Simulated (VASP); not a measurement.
# CdInS3O4 (P1) in VASP: single point with PBE

Aim: the single point of CdInS3O4 with PBE.

Program: VASP 6.6.1. These are calculated values, not measurements. Logs are shortened: lines on timing, memory, paths and dates and some standing lists are left out, and cuts for length are marked.

**1. The cell of the first run**

The typed cell holds 9 atoms: a = 5.688 Å, b = 5.705 Å, c = 5.921 Å, α = 90.30°, β = 91.76°, γ = 96.61°.

**2. Single point, PBE**

INCAR

```
SYSTEM = CdInS3O4
  PREC = Accurate
  ENCUT = 520
  EDIFF = 1E-6
  ISMEAR = 0
  SIGMA = 0.1
  LREAL = .False.
  LASPH = .True.
  NELM = 100
  ALGO = Normal
  ISIF = 2
  LWAVE = .False.
  LCHARG = .False.
  GGA = PE
  NBANDS = 44
```

KPOINTS

```
regular mesh
0
Gamma
  4 4 4
  0 0 0
```

POSCAR

```
CdInS3O4
1.0
    5.6880628435      0.0000000000      0.0000000000
   -0.6563018734      5.6671259587      0.0000000000
   -0.1822625817     -0.0523531012      5.9177482833
Cd In S O
1 1 3 4
Direct
    0.9670343531      0.0953948212      0.9954909636
    0.5053518687      0.5088401074      0.5086153132
    0.4150744407      0.9820420395      0.1388661393
    0.9807726682      0.0647058011      0.5063328764
    0.1021758323      0.5830545388      0.8988719282
    0.7972368453      0.1535615442      0.3149363939
    0.1905168956      0.7168882948      0.1300993878
    0.1827034040      0.1997697260      0.6628123250
    0.8591336921      0.6957431270      0.8439746727
```

Potentials or basis: VASP PAW PBE potentials, release 64 (Cd, In_d, S, O).

Command:

```sh
$ cat potpaw_PBE.64/Cd/POTCAR potpaw_PBE.64/In_d/POTCAR potpaw_PBE.64/S/POTCAR potpaw_PBE.64/O/POTCAR > POTCAR
$ mpirun -np 1 vasp_std > vasp.out
```

OUTCAR:

```text
SYSTEM = CdInS3O4
   PREC = Accurate
   ENCUT = 520
   EDIFF = 1E-6
   ISMEAR = 0
   LREAL = .False.
   LASPH = .True.
   NELM = 100
   ISIF = 2
   GGA = PE

 ion  position               nearest neighbor table
   1  0.967  0.095  0.995-   6 2.19   8 2.39   9 2.45   7 2.74   3 2.81   5 2.87   4 2.90   4 3.03
                             5 3.16   3 3.27
   2  0.505  0.509  0.509-   8 2.59   9 2.89   5 3.36
   3  0.415  0.982  0.139-   7 1.86   1 2.81   1 3.27
   4  0.981  0.065  0.506-   8 1.58   6 1.64   1 2.90   1 3.03
   5  0.102  0.583  0.899-   7 1.60   9 1.62   1 2.87   1 3.16   2 3.36
   6  0.797  0.154  0.315-   4 1.64   1 2.19
   7  0.191  0.717  0.130-   5 1.60   3 1.86   1 2.74
   8  0.183  0.200  0.663-   4 1.58   1 2.39   2 2.59
   9  0.859  0.696  0.844-   5 1.62   1 2.45   2 2.89

  LATTYP: Found a triclinic cell.
 ALAT       =     5.9207858634
 B/A-ratio  =     1.3850399477
 C/A-ratio  =     2.9974590031
 COS(alpha) =     0.0017006337
 COS(beta)  =     0.6607359123
 COS(gamma) =     0.7183538866

  Lattice vectors:

 A1 = (   0.1822625817,   0.0523531012,  -5.9177482833)
 A2 = (   0.8385644551,  -5.6147728575,  -5.9177482833)
 A3 = (  -6.6361414269,  11.4389581198, -11.8354965666)

Analysis of symmetry for initial positions (statically):
=====================================================================
 Subroutine PRICEL returns:
 Original cell was already a primitive cell.

 Routine SETGRP: Setting up the symmetry group for a
 triclinic supercell.

 Subroutine GETGRP returns: Found  1 space group operations
 (whereof  1 operations were pure point group operations)
 out of a pool of  2 trial point group operations.

The static configuration has the point symmetry C_1 .

Analysis of symmetry for dynamics (positions and initial velocities):
=====================================================================
 Subroutine PRICEL returns:
 Original cell was already a primitive cell.

 Routine SETGRP: Setting up the symmetry group for a
 triclinic supercell.

 Subroutine GETGRP returns: Found  1 space group operations
 (whereof  1 operations were pure point group operations)
 out of a pool of  2 trial point group operations.

The dynamic configuration has the point symmetry C_1 .

 Subroutine INISYM returns: Found  1 space group operations
 (whereof  1 operations are pure point group operations),
 and found     1 'primitive' translations

----------------------------------------------------------------------------------------

                                     Primitive cell

  volume of cell :     190.7584

  direct lattice vectors                    reciprocal lattice vectors
     5.688062844  0.000000000  0.000000000     0.175806778  0.020359935  0.005594848
    -0.656301873  5.667125959  0.000000000     0.000000000  0.176456286  0.001561072
    -0.182262582 -0.052353101  5.917748283     0.000000000  0.000000000  0.168983193

  length of vectors
     5.688062844  5.705002084  5.920785863     0.177070191  0.176463191  0.168983193

  position of ions in fractional coordinates (direct lattice)
     0.967034353  0.095394821  0.995490964
     0.505351869  0.508840107  0.508615313
     0.415074441  0.982042040  0.138866139
     0.980772668  0.064705801  0.506332876
     0.102175832  0.583054539  0.898871928
     0.797236845  0.153561544  0.314936394
     0.190516896  0.716888295  0.130099388
     0.182703404  0.199769726  0.662812325
     0.859133692  0.695743127  0.843974673

  ion indices of the primitive-cell ions
   primitive index   ion index
                 1           1
                 2           2
                 3           3
                 4           4
                 5           5
                 6           6
                 7           7
                 8           8
                 9           9

----------------------------------------------------------------------------------------

 KPOINTS: regular mesh

Automatic generation of k-mesh.
 Grid dimensions read from file:
 generate k-points for:    4    4    4

 Generating k-lattice:

  Cartesian coordinates                     Fractional coordinates (reciprocal lattice)
     0.043951694  0.005089984  0.001398712     0.250000000  0.000000000  0.000000000
     0.000000000  0.044114072  0.000390268     0.000000000  0.250000000  0.000000000
     0.000000000  0.000000000  0.042245798     0.000000000  0.000000000  0.250000000

  Length of vectors
     0.044267548  0.044115798  0.042245798

  Shift w.r.t. Gamma in fractional coordinates (k-lattice)
     0.000000000  0.000000000  0.000000000

 Subroutine IBZKPT returns following result:
 ===========================================

 Found     36 irreducible k-points:

 Following reciprocal coordinates:
            Coordinates               Weight
  0.000000  0.000000  0.000000      1.000000
  0.250000  0.000000  0.000000      2.000000
  0.500000  0.000000  0.000000      1.000000
  0.000000  0.250000  0.000000      2.000000
  0.250000  0.250000  0.000000      2.000000
  0.500000  0.250000  0.000000      2.000000
[... 16 lines left out ...]
  0.000000 -0.250000  0.250000      2.000000
  0.250000 -0.250000  0.250000      2.000000
 [... further k-points ...]
   k-points           NKPTS =     36   k-points in BZ     NKDIM =     36   number of bands    NBANDS=     44
   number of dos      NEDOS =    301   number of ions     NIONS =      9
   total plane-waves  NPLWV =  84672
   dimension x,y,z NGX =    42 NGY =   42 NGZ =   48
   dimension x,y,z NGXF=    84 NGYF=   84 NGZF=   96
   ions per type =               1   1   3   4
   NGX,Y,Z   is equivalent  to a cutoff of  12.28, 12.24, 13.48 a.u.
   NGXF,Y,Z  is equivalent  to a cutoff of  24.55, 24.48, 26.96 a.u.
 SYSTEM =  CdInS3O4
   PREC   = accura    normal or accurate (medium, high low for compatibility)
   ISTART =      0    job   : 0-new  1-cont  2-samecut
   ICHARG =      2    charge: 1-file 2-atom 10-const
   ISPIN  =      1    spin polarized calculation?
   LNONCOLLINEAR =      F non collinear calculations
   LSORBIT =      F    spin-orbit coupling
   LASPH  =      T    aspherical Exc in radial PAW
   ENCUT  =  520.0 eV  38.22 Ry    6.18 a.u.  10.58 10.61 11.01*2*pi/ulx,y,z
   NELM   =    100;   NELMIN=  2; NELMDL= -5     # of ELM steps
   EDIFF  = 0.1E-05   stopping-criterion for ELM
   LREAL  =      F    real-space projection
   EDIFFG = 0.1E-04   stopping-criterion for IOM
   NSW    =      0    number of steps for IOM
   IBRION =     -1    ionic relax: 0-MD 1-quasi-New 2-CG
   NFREE  =      0    steps in history (QN), initial steepest desc. (CG)
   ISIF   =      2    stress and relaxation
   ISYM   =      2    0-nonsym 1-usesym 2-fastsym
   POTIM  = 0.5000    time-step for ionic-motion
   TEBEG  =    0.0;   TEEND  =   0.0 temperature during run
   PSTRESS=    0.0 pullay stress
   NELECT =      67.0000    total number of electrons
   NUPDOWN=      -1.0000    fix difference up-down
   EMIN   =  10.00;   EMAX   =-10.00  energy-range for DOS
   EFERMI =   0.00;   METHOD = LEGACY
   ISMEAR =     0;   SIGMA  =   0.10  broadening in eV -4-tet -1-fermi 0-gaus
   EFERMI_NEDOS =   21; number of points for ismear=-14 and -15
   IALGO  =     38    algorithm
   IMIX   =      4    mixing-type and parameters
     AMIX     =   0.40;   BMIX     =  1.00
     AMIX_MAG =   1.60;   BMIX_MAG =  1.00
  volume/ion in A,a.u.               =      21.20       143.03
  Fermi-wavevector in a.u.,A,eV,Ry     =   1.155062  2.182750 18.152451  1.334168
  Thomas-Fermi vector in A             =   2.291693
   LORBIT       =      0    0 simple, 1 ext, 2 COOP (PROOUT), +10 PAW based schemes
   GGA     = PE    functional components
   LHFCALC =     F    Hartree Fock is set to
   AEXX    =    0.0000 exact exchange contribution
   IVDW    =     0    specifies the selected vdW correction
   LEPSILON=     F    determine dielectric tensor
   LRPA    =     F    only Hartree local field effects (RPA)
 non-spin polarized calculation
 Gauss-broadening in eV      SIGMA  =   0.10
  energy-cutoff  :      520.00
  volume of cell :      190.76
 maximum number of plane-waves:      5161
   NGX = 21   NGY = 21   NGZ = 23

 number of electron      66.9999988 magnetization

 Free energy of the ion-electron system (eV)
  ---------------------------------------------------
  ext. energy  EPLUGINS =         0.00000000
  ---------------------------------------------------
  free energy    TOTEN  =       -38.59234926 eV

  energy without entropy =      -38.55735281  energy(sigma->0) =      -38.57485104

 E-fermi :   2.2799     XC(G=0):  -8.4197

 val. band max:        2.2764376587   @ k =   0.0000   0.5000   0.2500
 cond. band min:       2.2822322988   @ k =   0.2500   0.2500   0.2500
 fundamental gap:      0.0057946400
 Fermi energy:         2.2798528718

 k-point     1 :       0.0000    0.0000    0.0000
  band No.  band energies     occupation
      1     -20.0027      2.00000
      2     -19.4707      2.00000
      3     -18.0060      2.00000
      4     -17.5104      2.00000
      5     -11.9336      2.00000
      6     -11.9235      2.00000
[... 36 lines left out ...]
     43       8.5494      0.00000
     44       8.6871      0.00000

 k-point     2 :       0.2500    0.0000    0.0000
  band No.  band energies     occupation
      1     -19.9992      2.00000
      2     -19.4701      2.00000
      3     -18.0077      2.00000
      4     -17.5150      2.00000
      5     -11.9321      2.00000
      6     -11.9215      2.00000
[... 36 lines left out ...]
     43       8.1098      0.00000
     44       8.4625      0.00000

 k-point     3 :       0.5000    0.0000    0.0000
  band No.  band energies     occupation
      1     -19.9957      2.00000
      2     -19.4695      2.00000
      3     -18.0094      2.00000
      4     -17.5196      2.00000
      5     -11.9308      2.00000
      6     -11.9192      2.00000
[... 976 lines left out ...]
     43       8.0354      0.00000
     44       8.6079      0.00000

 k-point    24 :       0.2500   -0.2500    0.2500
  band No.  band energies     occupation
      1     -19.9906      2.00000
      2     -19.4612      2.00000
      3     -18.0277      2.00000
      4     -17.5172      2.00000
      5     -11.9292      2.00000
      6     -11.9199      2.00000
[... 36 lines left out ...]
     43       7.9215      0.00000
     44       8.6631      0.00000

 [... further k-points ...]

------------------------ aborting loop because EDIFF is reached ----------------------------------------

  FORCE on cell =-STRESS in cart. coord.  units (eV):
  Direction    XX          YY          ZZ          XY          YZ          ZX
  --------------------------------------------------------------------------------------
  -------------------------------------------------------------------------------------
  Total       -3.2826312      1.0979809      3.2040405      0.3609108      0.5864604     -1.8977141
  in kB      -27.5707726      9.2219255     26.9106906      3.0312848      4.9256726    -15.9388737
  external PRESSURE =       2.8539478 kB  Pullay stress =       0.0000000 kB

 VOLUME and BASIS-vectors are now :
 -----------------------------------------------------------------------------
  energy-cutoff  :      520.00
  volume of cell :      190.76
      direct lattice vectors                 reciprocal lattice vectors
     5.688062844  0.000000000  0.000000000     0.175806778  0.020359935  0.005594848
    -0.656301873  5.667125959  0.000000000     0.000000000  0.176456286  0.001561072
    -0.182262582 -0.052353101  5.917748283     0.000000000  0.000000000  0.168983193

 POSITION                                       TOTAL-FORCE (eV/Angst)
 -----------------------------------------------------------------------------------
      5.25650      0.48850      5.89106         0.273610      0.001643     -0.267921
      2.44782      2.85703      3.00986         0.032486      0.165572     -0.084577
      1.69114      5.55809      0.82177        -1.061552     -0.310467     -0.004388
      5.44394      0.34019      2.99635        -0.490798     -1.534202     -0.485630
      0.03469      3.25718      5.31930        -1.547124      0.476806     -0.363254
      4.37655      0.85376      1.86371         1.624414      1.105393      1.556548
      0.58946      4.05589      0.76990         0.602903     -0.291307      0.783083
      0.78731      1.09742      3.92236        -0.515175      0.649486     -1.274118
      4.27636      3.89868      4.99443         1.081236     -0.262924      0.140257
 -----------------------------------------------------------------------------------
    total drift:                                0.001376     -0.000437     -0.000065

  FREE ENERGIE OF THE ION-ELECTRON SYSTEM (eV)
  ---------------------------------------------------
  free  energy   TOTEN  =       -38.5923492643 eV

  energy  without entropy=      -38.5573528061  energy(sigma->0) =      -38.57485104
```

Run time: 8.3 min. Hardware: 1 thread of Intel Xeon 6975P-C (Granite Rapids), shared host; peak memory 0.44 GiB.

What came out:

- Free energy: -38.5923 eV
- Pressure: 0.3 GPa
- Largest force: 2.507 eV/Å
- Band gap on the k mesh: zero (an odd number of electrons rules out a gap without spin polarisation)

Forces on the atoms (eV/Å):
```
Cd   0.274  0.002 -0.268
In   0.032  0.166 -0.085
S   -1.062 -0.310 -0.004
S   -0.491 -1.534 -0.486
S   -1.547  0.477 -0.363
O    1.624  1.105  1.557
O    0.603 -0.291  0.783
O   -0.515  0.649 -1.274
O    1.081 -0.263  0.140
```

Stress tensor (GPa, compression positive):
```
-2.76  0.30 -1.59
 0.30  0.92  0.49
-1.59  0.49  2.69
```

Levels at points of the mesh, in eV from the Fermi level:
| k point | band 31 | band 32 | band 33 | band 34 | band 35 | band 36 |
| --- | --- | --- | --- | --- | --- | --- |
| (0.00, 0.00, 0.00) | -1.56 | -1.09 | -0.70 | 0.20 | 0.85 | 2.11 |
| (0.50, 0.00, 0.00) | -1.50 | -1.18 | -0.70 | -0.15 | 1.08 | 2.17 |
| (0.00, 0.50, 0.00) | -1.57 | -0.92 | -0.69 | -0.03 | 1.54 | 1.59 |
| (0.50, 0.50, 0.00) | -1.40 | -1.08 | -0.51 | -0.21 | 1.08 | 2.25 |
| (0.00, 0.00, 0.50) | -1.42 | -1.35 | -0.59 | 0.03 | 1.14 | 1.77 |
| (0.50, 0.00, 0.50) | -1.19 | -0.99 | -0.75 | -0.14 | 1.50 | 1.60 |
| (0.00, 0.50, 0.50) | -1.43 | -1.18 | -0.66 | 0.10 | 1.12 | 1.81 |
| (0.50, 0.50, 0.50) | -1.18 | -1.10 | -0.62 | 0.16 | 1.12 | 1.97 |

Caveat: the stress differs along the axes, from -3 to 3 GPa; spin-orbit coupling is left out, which moves the levels of the heavy elements; an odd number of electrons without spin polarisation forces a metal; a magnetic or distorted state may lie lower.
